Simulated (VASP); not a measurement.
Input of a VASP 6.6.1 run:

File INCAR:

```
SYSTEM = GaN
PREC = Accurate
ENCUT = 600
EDIFF = 1E-6
ISMEAR = 0
SIGMA = 0.01
LREAL = .FALSE.
LASPH = .TRUE.
NELM = 120
ALGO = Normal
ISIF = 2
LWAVE = .FALSE.
LCHARG = .FALSE.
GGA = PE
NBANDS = 26
GGA_COMPAT = .FALSE.
```

Contents of KPOINTS:

```
Automatic mesh
0
G
  10 10 5
  0 0 0
```

POSCAR

```
GaN
1.0
    3.2186213459      0.0000000000      0.0000000000
   -1.6093106730      2.7874078507      0.0000000000
    0.0000000000      0.0000000000      5.2435339944
Ga N
2 2
Direct
    0.6666666667      0.3333333333      0.4991368701
    0.3333333333      0.6666666667      0.9991368701
    0.6666666667      0.3333333333      0.8758631301
    0.3333333333      0.6666666667      0.3758631300
```

Potentials or basis: VASP PAW PBE potentials, release 64 (Ga_d, N).

Launch:

```sh
$ cat potpaw_PBE.64/Ga_d/POTCAR potpaw_PBE.64/N/POTCAR > POTCAR
$ mpirun -np 1 vasp_std > vasp.out
```

(1) What does it give for the band gap on the k mesh?

(2) What does it give for the pressure?

## Answers

(1) 1.71 eV.

(2) -0.1 GPa.

Run time: the PBE single point behind this (4 atoms in its input) took 2.7 min (wall time) on one MPI rank of AMD EPYC 7571. The host was shared with other jobs.
